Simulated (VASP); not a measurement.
# SnGe5 (P3m1) in VASP: further runs, part 2 of 2

VASP 6.6.1.

**3. Single point, PBE (volume changed by +6%)**

The input, INCAR:

```
ALGO = Normal
EDIFF = 1E-7
ENCUT = 520
GGA = PE
ISIF = 2
ISMEAR = -1
LASPH = T
LCHARG = F
LREAL = F
LWAVE = F
NBANDS = 51
NELM = 100
PREC = Accurate
SIGMA = 0.02
```

The input, KPOINTS:

```
k-points
0
Gamma
  6 6 2
```

The input, POSCAR:

```
SnGe5
1.0
    4.2807554773      0.0000000000      0.0000000000
   -2.1403777387      3.7072429907      0.0000000000
    0.0000000000      0.0000000000     10.4141185885
Ge Sn
5 1
Direct
    0.0000000000      0.0000000000     -0.0137062223
    0.6666666667      0.3333333333      0.6658313784
    0.3333333333      0.6666666667      0.3469452632
    0.6666666667      0.3333333333      0.9108861360
    0.3333333333      0.6666666667      0.5907033187
    0.0000000000      0.0000000000      0.2493401259
```

Potentials or basis: VASP PAW PBE potentials, release 64 (Ge_d, Sn_d).

Run with:

```
$ cat potpaw_PBE.64/Ge_d/POTCAR potpaw_PBE.64/Sn_d/POTCAR > POTCAR
$ mpirun -np 1 vasp_std > vasp.out
```

OUTCAR:

```text
EDIFF = 1E-7
   ENCUT = 520
   GGA = PE
   ISIF = 2
   ISMEAR = -1
   LASPH = T
   LREAL = F
   NELM = 100
   PREC = Accurate

 ion  position               nearest neighbor table
   1  0.000  0.000  0.986-   4 2.59   4 2.59   4 2.59   6 2.74
   2  0.667  0.333  0.666-   4 2.55   5 2.59   5 2.59   5 2.59
   3  0.333  0.667  0.347-   5 2.54   6 2.67   6 2.67   6 2.67
   4  0.667  0.333  0.911-   2 2.55   1 2.59   1 2.59   1 2.59
   5  0.333  0.667  0.591-   3 2.54   2 2.59   2 2.59   2 2.59
   6  0.000  0.000  0.249-   3 2.67   3 2.67   3 2.67   1 2.74

  LATTYP: Found a hexagonal cell.
 ALAT       =     4.2807554773
 C/A-ratio  =     2.4327758602

  Lattice vectors:

 A1 = (   4.2807554773,   0.0000000000,   0.0000000000)
 A2 = (  -2.1403777387,   3.7072429907,   0.0000000000)
 A3 = (   0.0000000000,   0.0000000000,  10.4141185885)

Analysis of symmetry for initial positions (statically):
=====================================================================
 Subroutine PRICEL returns:
 Original cell was already a primitive cell.

[... 169 lines left out ...]
 cond. band min:       3.9258510526   @ k =   0.0000   0.0000   0.5000
 fundamental gap:      0.0549478580
 Fermi energy:         3.8796780385

 k-point     1 :       0.0000    0.0000    0.0000
  band No.  band energies     occupation
      1     -20.6530      2.00000
      2     -20.6530      2.00000
      3     -20.6440      2.00000
      4     -20.6431      2.00000
      5     -20.6431      2.00000
      6     -20.6142      2.00000
[... 745 lines left out ...]
     50       9.1341      0.00000
     51       9.1786      0.00000

------------------------ aborting loop because EDIFF is reached ----------------------------------------

  FORCE on cell =-STRESS in cart. coord.  units (eV):
  Direction    XX          YY          ZZ          XY          YZ          ZX
  --------------------------------------------------------------------------------------
  -------------------------------------------------------------------------------------
  Total       -2.8007767     -2.8007767     -2.5453674      0.0000000     -0.0000000      0.0000000
  in kB      -27.1515776    -27.1515776    -24.6755624      0.0000000     -0.0000000      0.0000000
  external PRESSURE =     -26.3262392 kB  Pullay stress =       0.0000000 kB

 VOLUME and BASIS-vectors are now :
 -----------------------------------------------------------------------------
  energy-cutoff  :      520.00
  volume of cell :      165.27
      direct lattice vectors                 reciprocal lattice vectors
     4.280755477  0.000000000  0.000000000     0.233603626  0.134871116  0.000000000
    -2.140377739  3.707242991  0.000000000     0.000000000  0.269742232  0.000000000
     0.000000000  0.000000000 10.414118588     0.000000000  0.000000000  0.096023489

 POSITION                                       TOTAL-FORCE (eV/Angst)
 -----------------------------------------------------------------------------------
      0.00000      0.00000     10.27138         0.000000      0.000000      0.005929
      2.14038      1.23575      6.93405        -0.000000      0.000000      0.042554
     -0.00000      2.47150      3.61313         0.000000      0.000000      0.027927
      2.14038      1.23575      9.48608        -0.000000     -0.000000     -0.028163
     -0.00000      2.47150      6.15165        -0.000000     -0.000000     -0.052727
      0.00000      0.00000      2.59666         0.000000      0.000000      0.004481
 -----------------------------------------------------------------------------------
    total drift:                               -0.000000      0.000001      0.003027

  FREE ENERGIE OF THE ION-ELECTRON SYSTEM (eV)
  ---------------------------------------------------
  free  energy   TOTEN  =       -26.0947396826 eV

  energy  without entropy=      -26.0932639428  energy(sigma->0) =      -26.09400181
```

OSZICAR:

```text
N       E                     dE             d eps       ncg     rms          rms(c)
DAV:   1     0.911599157144E+03    0.91160E+03   -0.40696E+04  1594   0.409E+03
DAV:   2     0.165266578012E+03   -0.74633E+03   -0.72573E+03  1428   0.968E+02
DAV:   3    -0.111365261463E+02   -0.17640E+03   -0.17286E+03  1488   0.259E+02
DAV:   4    -0.258610452011E+02   -0.14725E+02   -0.14581E+02  1685   0.836E+01
DAV:   5    -0.262755019689E+02   -0.41446E+00   -0.41333E+00  1615   0.157E+01    0.478E+00
DAV:   6    -0.261417788859E+02    0.13372E+00   -0.21601E-01  2264   0.792E+00    0.278E+00
DAV:   7    -0.260887867570E+02    0.52992E-01   -0.19202E-01  1594   0.447E+00    0.367E-01
DAV:   8    -0.260922680018E+02   -0.34812E-02   -0.33313E-02  1656   0.376E+00    0.174E-01
DAV:   9    -0.260938798520E+02   -0.16119E-02   -0.60046E-03  1840   0.137E+00    0.891E-02
DAV:  10    -0.260945564521E+02   -0.67660E-03   -0.15168E-03  1648   0.656E-01    0.276E-02
DAV:  11    -0.260947077723E+02   -0.15132E-03   -0.46103E-04  1600   0.365E-01    0.118E-02
DAV:  12    -0.260947310269E+02   -0.23255E-04   -0.96060E-05  1768   0.185E-01    0.602E-03
DAV:  13    -0.260947376445E+02   -0.66176E-05   -0.35118E-05  1568   0.944E-02    0.242E-03
DAV:  14    -0.260947390564E+02   -0.14119E-05   -0.93997E-06  1664   0.520E-02    0.142E-03
DAV:  15    -0.260947394877E+02   -0.43136E-06   -0.26867E-06  1640   0.306E-02    0.578E-04
DAV:  16    -0.260947396728E+02   -0.18504E-06   -0.10753E-06  1568   0.117E-02    0.203E-04
DAV:  17    -0.260947396826E+02   -0.98171E-08   -0.24170E-07  1154   0.614E-03
   1 F= -.26094740E+02 E0= -.26094002E+02  d E =-.147574E-02
```

stdout:

```text
POSCAR found type information on POSCAR GeSn
 POSCAR found :  2 types and       6 ions
 scaLAPACK will be used
 LDA part: xc-table for (Slater+PW92), standard interpolation
 POSCAR, INCAR and KPOINTS ok, starting setup
 FFT: planning ... GRIDC
 FFT: planning ... GRID_SOFT
 FFT: planning ... GRID
 WAVECAR not read
 entering main loop
```

Wall time 82 s (1 thread of AMD EPYC 9R45 (Zen 5), shared host); peak memory 0.28 GiB.

Results:

```
Free energy            : -26.0947 eV
Pressure               : -2.6 GPa
Largest force          : 0.053 eV/Å
Band gap on the k mesh : zero (band 42 reaches 4.13 eV, above the bottom of band 43 at 3.87 eV)
```

Forces in eV/Å, atoms in the order of the input:
```
Ge   0.000  0.000  0.006
Ge   0.000  0.000  0.043
Ge   0.000  0.000  0.028
Ge   0.000  0.000 -0.028
Ge   0.000  0.000 -0.053
Sn   0.000  0.000  0.004
```

Stress tensor (GPa, compression positive):
```
-2.72  0.00  0.00
 0.00 -2.72  0.00
 0.00  0.00 -2.47
```

Caveat: spin-orbit coupling is left out, which moves the levels of the heavy elements.

**4. Single point, r2SCAN (volume changed by -6%)**

The input, POSCAR:

```
SnGe5
1.0
    4.0547565911      0.0000000000      0.0000000000
   -2.0273782956      3.5115222140      0.0000000000
    0.0000000000      0.0000000000      9.8670956024
Ge Sn
5 1
Direct
    0.0000000000      0.0000000000     -0.0136609198
    0.6666666667      0.3333333333      0.6660040336
    0.3333333333      0.6666666667      0.3471035193
    0.6666666667      0.3333333333      0.9105677718
    0.3333333333      0.6666666667      0.5905532683
    0.0000000000      0.0000000000      0.2494323267
```

The input, INCAR.step1:

```
SYSTEM = SnGe5
PREC = Accurate
ENCUT = 520
ISMEAR = -1
SIGMA = 0.02
LREAL = .False.
LASPH = .True.
NELM = 80
NBANDS = 51
GGA = PE
ALGO = Normal
EDIFF = 1E-4
LWAVE = .True.
LCHARG = .False.
```

The input, INCAR.step2:

```
SYSTEM = SnGe5
PREC = Accurate
ENCUT = 520
EDIFF = 1E-6
ISMEAR = -1
SIGMA = 0.02
LREAL = .False.
LASPH = .True.
NELM = 80
ALGO = Normal
ISIF = 2
LWAVE = .False.
LCHARG = .False.
METAGGA = R2SCAN
LMIXTAU = .True.
NBANDS = 51
ISTART = 1
```

The input, KPOINTS:

```
regular mesh
0
Gamma
  6 6 2
  0 0 0
```

Run with:

```
$ cat potpaw_PBE.64/Ge_d/POTCAR potpaw_PBE.64/Sn_d/POTCAR > POTCAR
$ cp INCAR.step1 INCAR
$ mpirun -np 1 vasp_std > vasp.out
$ cp INCAR.step2 INCAR
$ mpirun -np 1 vasp_std > vasp.out
```

It took 4.6 min on 1 thread of AMD EPYC 9R45 (Zen 5), shared host; peak memory 0.29 GiB.

It converged, with:

```
Free energy            : -93.6705 eV
Pressure               : 4.6 GPa
Largest force          : 0.127 eV/Å
Band gap on the k mesh : zero (band 42 reaches 5.62 eV, above the bottom of band 43 at 5.53 eV)
```

Forces in eV/Å, atoms in the order of the input:
```
Ge   0.000  0.000  0.006
Ge   0.000  0.000 -0.035
Ge   0.000  0.000  0.078
Ge   0.000  0.000  0.038
Ge   0.000  0.000  0.040
Sn   0.000  0.000 -0.127
```

Stress tensor (GPa, compression positive):
```
4.51 0.00 0.00
0.00 4.51 0.00
0.00 0.00 4.67
```

Levels at points of the mesh, in eV from the Fermi level:
| k point | band 39 | band 40 | band 41 | band 42 | band 43 | band 44 | band 45 | band 46 |
| --- | --- | --- | --- | --- | --- | --- | --- | --- |
| (0.00, 0.00, 0.00) | -1.24 | -0.19 | -0.06 | 0.05 | 0.05 | 0.06 | 1.48 | 2.51 |
| (0.50, 0.00, 0.00) | -3.32 | -3.21 | -2.40 | -1.93 | 0.65 | 0.84 | 1.48 | 2.12 |
| (0.00, 0.00, 0.50) | -0.96 | -0.96 | -0.27 | -0.27 | -0.04 | 0.54 | 1.96 | 3.11 |
| (0.50, 0.00, 0.50) | -3.31 | -2.88 | -1.58 | -1.52 | 0.34 | 0.79 | 1.41 | 2.74 |

Caveat: the PAW data sets were made with another functional, which shifts forces and pressure a little; spin-orbit coupling is left out, which moves the levels of the heavy elements.

**5. Single point, r2SCAN (volume changed by -3%)**

Changes to POSCAR since step 4:

```diff
@@ -2,5 +2,5 @@
 1.0
-    4.0547565911      0.0000000000      0.0000000000
-   -2.0273782956      3.5115222140      0.0000000000
-    0.0000000000      0.0000000000      9.8670956024
+    4.0974413762      0.0000000000      0.0000000000
+   -2.0487206881      3.5484883223      0.0000000000
+    0.0000000000      0.0000000000      9.9709673998
 Ge Sn
```

The input, INCAR.step1:

```
  PREC = Accurate
  ENCUT = 520
  ISMEAR = -1
  SIGMA = 0.02
  LREAL = False
  LASPH = True
  NELM = 60
  NBANDS = 51
  GGA = PE
  ALGO = Normal
  EDIFF = 1E-4
  LWAVE = True
  LCHARG = False
```

The input, INCAR.step2:

```
  PREC = Accurate
  ENCUT = 520
  EDIFF = 1E-6
  ISMEAR = -1
  SIGMA = 0.02
  LREAL = False
  LASPH = True
  NELM = 60
  ALGO = Normal
  ISIF = 2
  LWAVE = False
  LCHARG = False
  METAGGA = R2SCAN
  LMIXTAU = True
  NBANDS = 51
  ISTART = 1
```

The input, KPOINTS:

```
regular mesh
0
Gamma
  6 6 2
```

Potentials or basis: VASP PAW PBE potentials, release 64 (Ge_d, Sn_d).

Run with:

```
$ cat potpaw_PBE.64/Ge_d/POTCAR potpaw_PBE.64/Sn_d/POTCAR > POTCAR
$ cp INCAR.step1 INCAR
$ mpirun -np 1 vasp_std > vasp.out
$ cp INCAR.step2 INCAR
$ mpirun -np 1 vasp_std > vasp.out
```

OUTCAR:

```text
PREC = Accurate
   ENCUT = 520
   EDIFF = 1E-6
   ISMEAR = -1
   LREAL = False
   LASPH = True
   NELM = 60
   ISIF = 2
   METAGGA = R2SCAN
   ISTART = 1

 ion  position               nearest neighbor table
   1  0.000  0.000  0.986-   4 2.48   4 2.48   4 2.48   6 2.62
   2  0.667  0.333  0.666-   4 2.44   5 2.48   5 2.48   5 2.48
   3  0.333  0.667  0.347-   5 2.43   6 2.56   6 2.56   6 2.56
   4  0.667  0.333  0.911-   2 2.44   1 2.48   1 2.48   1 2.48
   5  0.333  0.667  0.591-   3 2.43   2 2.48   2 2.48   2 2.48
   6  0.000  0.000  0.249-   3 2.56   3 2.56   3 2.56   1 2.62

[... 948 lines left out ...]
  -------------------------------------------------------------------------------------
  Total        1.8779411      1.8779411      1.9293032     -0.0000000      0.0000000      0.0000000
  in kB       20.7538711     20.7538711     21.3214950     -0.0000000      0.0000000      0.0000000
  external PRESSURE =      20.9430791 kB  Pullay stress =       0.0000000 kB

 VOLUME and BASIS-vectors are now :
 -----------------------------------------------------------------------------
  energy-cutoff  :      520.00
  volume of cell :      144.98
      direct lattice vectors                 reciprocal lattice vectors
     4.097441376  0.000000000  0.000000000     0.244054743  0.140905071  0.000000000
    -2.048720688  3.548488322  0.000000000     0.000000000  0.281810143  0.000000000
     0.000000000  0.000000000  9.970967400     0.000000000  0.000000000  0.100291171

 POSITION                                       TOTAL-FORCE (eV/Angst)
 -----------------------------------------------------------------------------------
      0.00000      0.00000      9.83475         0.000000     -0.000000      0.004528
      2.04872      1.18283      6.64070        -0.000000     -0.000000     -0.025719
     -0.00000      2.36566      3.46096         0.000000      0.000000      0.031192
      2.04872      1.18283      9.07924        -0.000000     -0.000000      0.021548
     -0.00000      2.36566      5.88839        -0.000000      0.000000      0.030540
      0.00000      0.00000      2.48708        -0.000000      0.000000     -0.062088
 -----------------------------------------------------------------------------------
    total drift:                                0.000010     -0.000006     -0.001046

  FREE ENERGIE OF THE ION-ELECTRON SYSTEM (eV)
  ---------------------------------------------------
  free  energy   TOTEN  =       -93.7646963243 eV

  energy  without entropy=      -93.7644867247  energy(sigma->0) =      -93.76459152
```

OSZICAR.step1:

```text
N       E                     dE             d eps       ncg     rms          rms(c)
DAV:   1     0.921967311743E+03    0.92197E+03   -0.40351E+04  1642   0.429E+03
DAV:   2     0.166826950697E+03   -0.75514E+03   -0.73392E+03  1428   0.986E+02
DAV:   3    -0.120398971600E+02   -0.17887E+03   -0.17578E+03  1518   0.264E+02
DAV:   4    -0.259517646980E+02   -0.13912E+02   -0.13806E+02  1655   0.839E+01
DAV:   5    -0.263225112096E+02   -0.37075E+00   -0.36998E+00  1602   0.152E+01    0.576E+00
DAV:   6    -0.261060423100E+02    0.21647E+00   -0.23522E-01  2384   0.972E+00    0.336E+00
DAV:   7    -0.260158354885E+02    0.90207E-01   -0.25398E-01  1615   0.523E+00    0.355E-01
DAV:   8    -0.260206933664E+02   -0.48579E-02   -0.48402E-02  1664   0.375E+00    0.192E-01
DAV:   9    -0.260222634396E+02   -0.15701E-02   -0.72156E-03  1591   0.148E+00    0.111E-01
DAV:  10    -0.260229181655E+02   -0.65473E-03   -0.13774E-03  1768   0.895E-01    0.288E-02
DAV:  11    -0.260230396932E+02   -0.12153E-03   -0.43377E-04  1482   0.444E-01    0.132E-02
DAV:  12    -0.260230547564E+02   -0.15063E-04   -0.11537E-04   880   0.120E-01
   1 F= -.26023055E+02 E0= -.26023028E+02  d E =-.544575E-04
```

Run time: 4.7 min. Hardware: 1 thread of AMD EPYC 9R45 (Zen 5), shared host; peak memory 0.29 GiB.

Results:

```
Free energy            : -93.7647 eV
Pressure               : 2.1 GPa
Largest force          : 0.062 eV/Å
Band gap on the k mesh : zero (band 42 reaches 5.25 eV, above the bottom of band 43 at 5.12 eV)
```

Forces on the atoms (eV/Å):
```
Ge   0.000  0.000  0.005
Ge   0.000  0.000 -0.026
Ge   0.000  0.000  0.031
Ge   0.000  0.000  0.022
Ge   0.000  0.000  0.031
Sn   0.000  0.000 -0.062
```

Caveat: the PAW data sets were made with another functional, which shifts forces and pressure a little; spin-orbit coupling is left out, which moves the levels of the heavy elements.

**6. The runs side by side**

| level | cell | gap on the mesh (eV) | pressure (GPa) | largest force (eV/Å) |
| --- | --- | --- | --- | --- |
| PBE | a = 4.240, b = 4.240, c = 10.315 Å, angles 90.0, 90.0, 120.0°, 6 atoms | none | -1.4 | 0.03 |
| PBE | a = 4.281, b = 4.281, c = 10.414 Å, angles 90.0, 90.0, 120.0°, 6 atoms | none | -2.6 | 0.05 |
| r2SCAN | a = 4.055, b = 4.055, c = 9.867 Å, angles 90.0, 90.0, 120.0°, 6 atoms | none | 4.6 | 0.13 |
| r2SCAN | a = 4.097, b = 4.097, c = 9.971 Å, angles 90.0, 90.0, 120.0°, 6 atoms | none | 2.1 | 0.06 |

Alike in all rows: task single point; potentials or basis VASP PAW PBE potentials, release 64 (Ge_d, Sn_d); no spin polarisation; k mesh 6 × 6 × 2; cutoff (eV) 520; smearing fermi-dirac 0.02 eV.

Caveats: spin-orbit coupling is left out, which moves the levels of the heavy elements; the PAW data sets were made with another functional, which shifts forces and pressure a little (some runs).

Total energies depend on the potentials used, so only differences within one code and one set of settings carry meaning.
